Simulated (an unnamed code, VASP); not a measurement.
One calculation of TlH2, two programs

```
Tl H
1.0
     3.15064    0.00000    0.00000
    -1.57532    2.72853    0.00000
     0.00000    0.00000    5.07276
Tl H
1 2
Direct
  0.00000 0.00000 0.00000
  0.33333 0.66667 0.24900
  0.66667 0.33333 0.75100
```

Change from the starting cell: species swapped into the SnSe2 type (P-3m1, No. 164).

Alike in both runs: task single point; functional PBE; k mesh 6 × 6 × 4; occupations gaussian, width 0.1 eV; no spin polarisation.

|  | VASP | unnamed code |
| --- | --- | --- |
| version | VASP 6.6.1 | unnamed code |
| potentials or method | VASP PAW PBE potentials, release 64 (Tl_d, H) | scalar-relativistic, plane waves, PAW |
| plane-wave cutoff (eV) | 520 | 420 |
| valence electrons in the cell | 15 | 15 |

VASP gave:

```
gap on the k mesh at the Fermi level (eV)                     : none
pressure (GPa)                                                : 9.4
traceless stress, the component that is largest in VASP (GPa) : -13.22
rms of the force components (eV/Å)                            : 0.137
```

Question: Estimate the unnamed code's values.

Answer: gap on the k mesh at the Fermi level (eV): none; pressure (GPa): 9.5; traceless stress, the component that is largest in VASP (GPa): -13.23; rms of the force components (eV/Å): 0.138.

Atom by atom the forces differ by 0.000 eV/Å (rms over components). A gap of «none» marks a metal or a gap that the smearing closes. With one functional, cell and mesh, what is left measures potentials, basis and numerics.

The k mesh is coarse, so the values compare programs but aren't converged. Neither program's run includes spin-orbit coupling.

Cost of the runs:

|  | VASP | unnamed code |
| --- | --- | --- |
| wall time | not given | 1.1 s |
| run on | 1 core | 1 thread |
| processor | Intel Xeon 6975P-C (Granite Rapids) | Arm Neoverse V1 |
| launch command | `mpirun -np 1 vasp_std > vasp.out` | `dft run input.yaml --threads 1 --pin off --max-ram 2048MiB --backend cpu --events-out ev --progress --plain --runs-dir out` |

Each time is that of a single run on a host shared with other jobs, which can slow it. A time includes anything else that the run computed. The unnamed code was a development build.
